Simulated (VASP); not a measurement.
# Cu (I4/mmm) in VASP: notebook

Cu is run at these levels: r2SCAN; tasks: single point.

Everything below comes from runs of VASP 6.6.1. Logs are shortened: lines on timing, memory, paths and dates and some standing lists are left out, and cuts for length are marked.

## Step 1: The cell of the first run

The structure is tetragonal, space group I4/mmm (No. 139). The conventional cell has a = 2.886 Å, b = 2.886 Å, c = 2.752 Å, α = 90.00°, β = 90.00°, γ = 90.00°. Within 3.2 Å of Cu (site symmetry 4/mmm) lie 14 Cu at 2.46 to 2.89 Å.

## Step 2: Single point, r2SCAN

File POSCAR:

```
Cu
1.0
   -1.4427933200      1.4427933200      1.3760814500
    1.4427933200     -1.4427933200      1.3760814500
    1.4427933200      1.4427933200     -1.3760814500
Cu
1
Direct
    0.0000000000      0.0000000000      0.0000000000
```

File INCAR.step1:

```
SYSTEM = Cu
ALGO = Normal
EDIFF = 1E-4
ENCUT = 520
GGA = PE
ISMEAR = 1
LASPH = .TRUE.
LCHARG = .FALSE.
LREAL = .FALSE.
LWAVE = .TRUE.
NBANDS = 12
NELM = 100
PREC = Accurate
SIGMA = 0.2
```

File INCAR.step2:

```
SYSTEM = Cu
ALGO = Normal
EDIFF = 1E-7
ENCUT = 520
ISIF = 2
ISMEAR = 1
ISTART = 1
LASPH = .TRUE.
LCHARG = .FALSE.
LMIXTAU = .TRUE.
LREAL = .FALSE.
LWAVE = .FALSE.
METAGGA = R2SCAN
NBANDS = 12
NELM = 100
PREC = Accurate
SIGMA = 0.2
```

File KPOINTS:

```
k-points
0
G
  20 20 20
  0 0 0
```

Potentials or basis: VASP PAW PBE potentials, release 64 (Cu).

Run with:

```console
> cat potpaw_PBE.64/Cu/POTCAR > POTCAR
> cp INCAR.step1 INCAR
> mpirun -np 1 vasp_std > vasp.out
> cp INCAR.step2 INCAR
> mpirun -np 1 vasp_std > vasp.out
```

OUTCAR:

```text
SYSTEM = Cu
   EDIFF = 1E-7
   ENCUT = 520
   ISIF = 2
   ISMEAR = 1
   ISTART = 1
   LASPH = .TRUE.
   LREAL = .FALSE.
   METAGGA = R2SCAN
   NELM = 100
   PREC = Accurate

 ion  position               nearest neighbor table
   1  0.000  0.000  0.000-

  LATTYP: Found a body centered tetragonal cell.
 ALAT       =     2.8855866400
 C/A-ratio  =     0.9537620052

  Lattice vectors:

 A1 = (  -1.4427933200,   1.4427933200,   1.3760814500)
 A2 = (   1.4427933200,  -1.4427933200,   1.3760814500)
 A3 = (   1.4427933200,   1.4427933200,  -1.3760814500)

Analysis of symmetry for initial positions (statically):
=====================================================================
 Subroutine PRICEL returns:
 Original cell was already a primitive cell.

 Routine SETGRP: Setting up the symmetry group for a
 body centered tetragonal supercell.

 Subroutine GETGRP returns: Found 16 space group operations
 (whereof 16 operations were pure point group operations)
 out of a pool of 16 trial point group operations.

The static configuration has the point symmetry D_4h.

Analysis of symmetry for dynamics (positions and initial velocities):
=====================================================================
 Subroutine PRICEL returns:
 Original cell was already a primitive cell.

 Routine SETGRP: Setting up the symmetry group for a
 body centered tetragonal supercell.

 Subroutine GETGRP returns: Found 16 space group operations
 (whereof 16 operations were pure point group operations)
 out of a pool of 16 trial point group operations.

The dynamic configuration has the point symmetry D_4h.

 Subroutine INISYM returns: Found 16 space group operations
 (whereof 16 operations are pure point group operations),
 and found     1 'primitive' translations

----------------------------------------------------------------------------------------

                                     Primitive cell

  volume of cell :      11.4581

  direct lattice vectors                    reciprocal lattice vectors
    -1.442793320  1.442793320  1.376081450     0.000000000  0.346549983  0.363350585
     1.442793320 -1.442793320  1.376081450     0.346549983  0.000000000  0.363350585
     1.442793320  1.442793320 -1.376081450     0.346549983  0.346549983  0.000000000

[... 84 lines left out ...]
   NSW    =      0    number of steps for IOM
   IBRION =     -1    ionic relax: 0-MD 1-quasi-New 2-CG
   NFREE  =      0    steps in history (QN), initial steepest desc. (CG)
   ISIF   =      2    stress and relaxation
   ISYM   =      2    0-nonsym 1-usesym 2-fastsym
   POTIM  = 0.5000    time-step for ionic-motion
   TEBEG  =    0.0;   TEEND  =   0.0 temperature during run
   PSTRESS=    0.0 pullay stress
   NELECT =      11.0000    total number of electrons
   NUPDOWN=      -1.0000    fix difference up-down
   EMIN   =  10.00;   EMAX   =-10.00  energy-range for DOS
   EFERMI =   0.00;   METHOD = LEGACY
   ISMEAR =     1;   SIGMA  =   0.20  broadening in eV -4-tet -1-fermi 0-gaus
   EFERMI_NEDOS =   21; number of points for ismear=-14 and -15
   IALGO  =     38    algorithm
   IMIX   =      4    mixing-type and parameters
     AMIX     =   0.40;   BMIX     =  1.00
     AMIX_MAG =   1.60;   BMIX_MAG =  1.00
  volume/ion in A,a.u.               =      11.46        77.32
  Fermi-wavevector in a.u.,A,eV,Ry     =   1.614984  3.051878 35.486359  2.608174
  Thomas-Fermi vector in A             =   2.709805
   LORBIT       =      0    0 simple, 1 ext, 2 COOP (PROOUT), +10 PAW based schemes
   METAGGA = R2SCAN    functional components
   LHFCALC =     F    Hartree Fock is set to
   AEXX    =    0.0000 exact exchange contribution
   IVDW    =     0    specifies the selected vdW correction
   LEPSILON=     F    determine dielectric tensor
   LRPA    =     F    only Hartree local field effects (RPA)
 non-spin polarized calculation
 Methfessel and Paxton  Order N= 1 SIGMA  =   0.20
  energy-cutoff  :      520.00
  volume of cell :       11.46
 maximum number of plane-waves:       327
   NGX =  9   NGY =  9   NGZ =  9

 number of electron      10.9999998 magnetization

 Free energy of the ion-electron system (eV)
  ---------------------------------------------------
  ext. energy  EPLUGINS =         0.00000000
  ---------------------------------------------------
  free energy    TOTEN  =       -10.78873479 eV

  energy without entropy =      -10.78767666  energy(sigma->0) =      -10.78838208

 E-fermi :   7.7747     XC(G=0): -13.9540

 val. band max:        7.7673483267   @ k =   0.5000   0.3000   0.0500
 cond. band min:       7.7756443155   @ k =   0.2000   0.1500   0.1500
 fundamental gap:      0.0082959888
 Fermi energy:         7.7746701032

 k-point     1 :       0.0000    0.0000    0.0000
  band No.  band energies     occupation
      1      -2.1314      2.00000
      2       4.3370      2.00000
      3       4.5305      2.00000
      4       4.5307      2.00000
      5       5.4012      2.00000
      6       5.6051      2.00000
      7      33.6237      0.00000
      8      33.6237      0.00000
      9      34.9403      0.00000
     10      37.9195      0.00000
     11      38.0971      0.00000
     12      38.0972      0.00000
[... 331 lines left out ...]
 k-point    24 :      -0.3500    0.0500    0.0000
  band No.  band energies     occupation
      1       1.5516      2.00000
      2       3.8406      2.00000
      3       4.5611      2.00000
      4       5.4528      2.00000
      5       5.5951      2.00000
      6       5.8446      2.00000
      7      18.7427      0.00000
      8      26.1670      0.00000
      9      27.8316      0.00000
     10      31.2875      0.00000
     11      34.4062      0.00000
     12      41.4171      0.00000

 [... further k-points ...]

------------------------ aborting loop because EDIFF is reached ----------------------------------------

  FORCE on cell =-STRESS in cart. coord.  units (eV):
  Direction    XX          YY          ZZ          XY          YZ          ZX
  --------------------------------------------------------------------------------------
  -------------------------------------------------------------------------------------
  Total        0.0780826      0.0780826      0.0470146      0.0000000     -0.0000000      0.0000000
  in kB       10.9182342     10.9182342      6.5740234      0.0000000     -0.0000000      0.0000000
  external PRESSURE =       9.4701639 kB  Pullay stress =       0.0000000 kB

 VOLUME and BASIS-vectors are now :
 -----------------------------------------------------------------------------
  energy-cutoff  :      520.00
  volume of cell :       11.46
      direct lattice vectors                 reciprocal lattice vectors
    -1.442793320  1.442793320  1.376081450     0.000000000  0.346549983  0.363350585
     1.442793320 -1.442793320  1.376081450     0.346549983  0.000000000  0.363350585
     1.442793320  1.442793320 -1.376081450     0.346549983  0.346549983  0.000000000

 POSITION                                       TOTAL-FORCE (eV/Angst)
 -----------------------------------------------------------------------------------
      0.00000      0.00000      0.00000         0.000000     -0.000000     -0.000000
 -----------------------------------------------------------------------------------
    total drift:                                0.000000     -0.000000      0.000000

  FREE ENERGIE OF THE ION-ELECTRON SYSTEM (eV)
  ---------------------------------------------------
  free  energy   TOTEN  =       -10.7887347885 eV

  energy  without entropy=      -10.7876766612  energy(sigma->0) =      -10.78838208
```

OSZICAR.step1:

```text
N       E                     dE             d eps       ncg     rms          rms(c)
DAV:   1     0.428773847002E+02    0.42877E+02   -0.53733E+03 17104   0.154E+03
DAV:   2    -0.326324633753E+01   -0.46141E+02   -0.42715E+02 15932   0.206E+02
DAV:   3    -0.458010220678E+01   -0.13169E+01   -0.13107E+01 17884   0.400E+01
DAV:   4    -0.458795391828E+01   -0.78517E-02   -0.78508E-02 17312   0.274E+00
DAV:   5    -0.458802609460E+01   -0.72176E-04   -0.72176E-04 17924   0.268E-01    0.762E+00
DAV:   6    -0.401977964750E+01    0.56825E+00   -0.13420E+01 17924   0.705E+01    0.368E+00
DAV:   7    -0.369119392436E+01    0.32859E+00   -0.20908E+00 18004   0.277E+01    0.674E-01
DAV:   8    -0.367725942635E+01    0.13934E-01   -0.71230E-03 20596   0.812E-01    0.201E-01
DAV:   9    -0.367652158113E+01    0.73785E-03   -0.43012E-03 17736   0.113E+00    0.281E-02
DAV:  10    -0.367652578407E+01   -0.42029E-05   -0.26790E-05 10668   0.918E-02
   1 F= -.36765258E+01 E0= -.36761882E+01  d E =-.101270E-02
```

Run time: 3.1 min. Hardware: 1 thread of Intel Xeon Platinum 8488C (Sapphire Rapids), shared host; peak memory 0.19 GiB.

Results:

| Property | Result |
| --- | --- |
| Free energy | -10.7887 eV |
| Pressure | 0.9 GPa |
| Band gap on the k mesh | zero (an odd number of electrons rules out a gap without spin polarisation) |

Caveat: the PAW data sets were made with another functional, which shifts forces and pressure a little.

## Step 3: Single point, r2SCAN

POSCAR is that of step 2.

File INCAR.step1:

```
SYSTEM = Cu
PREC = Accurate
ENCUT = 520
ISMEAR = 1
SIGMA = 0.01
LREAL = .FALSE.
LASPH = .TRUE.
NELM = 60
NBANDS = 12
GGA = PE
ALGO = Normal
EDIFF = 1E-4
LWAVE = .TRUE.
LCHARG = .FALSE.
```

File INCAR.step2:

```
SYSTEM = Cu
PREC = Accurate
ENCUT = 520
EDIFF = 1E-7
ISMEAR = 1
SIGMA = 0.01
LREAL = .FALSE.
LASPH = .TRUE.
NELM = 60
ALGO = Normal
ISIF = 2
LWAVE = .FALSE.
LCHARG = .FALSE.
METAGGA = R2SCAN
LMIXTAU = .TRUE.
NBANDS = 12
ISTART = 1
```

File KPOINTS:

```
Automatic mesh
0
G
  20 20 20
  0 0 0
```

Potentials or basis: VASP PAW PBE potentials, release 64 (Cu).

Run with:

```console
> cat potpaw_PBE.64/Cu/POTCAR > POTCAR
> cp INCAR.step1 INCAR
> mpirun -np 1 vasp_std > vasp.out
> cp INCAR.step2 INCAR
> mpirun -np 1 vasp_std > vasp.out
```

Wall time 2.9 min (1 thread of Intel Xeon Platinum 8488C (Sapphire Rapids), shared host); peak memory 0.19 GiB.

The run converged. Its results:

```yaml
Free_energy: -10.7881 eV
Pressure: 0.9 GPa
Band_gap_on_the_k_mesh: zero (an odd number of electrons rules out a gap without spin polarisation)
```

Stress tensor (GPa, compression positive):
```
1.10 0.00 0.00
0.00 1.10 0.00
0.00 0.00 0.57
```

Levels at points of the mesh, in eV from the Fermi level:
```tsv
k point	band 3	band 4	band 5	band 6	band 7	band 8	band 9	band 10
(0.00, 0.00, 0.00)	-3.24	-3.24	-2.37	-2.17	25.85	25.85	27.17	30.15
(0.50, 0.00, 0.00)	-2.28	-2.05	-1.46	-0.55	4.95	18.13	18.40	22.13
(0.50, 0.50, 0.00)	-2.43	-2.20	-1.49	-0.94	4.41	19.40	19.89	23.37
(0.50, 0.50, 0.50)	-1.66	-1.66	-1.60	8.18	8.18	10.11	13.72	14.43
```

Caveat: the PAW data sets were made with another functional, which shifts forces and pressure a little.
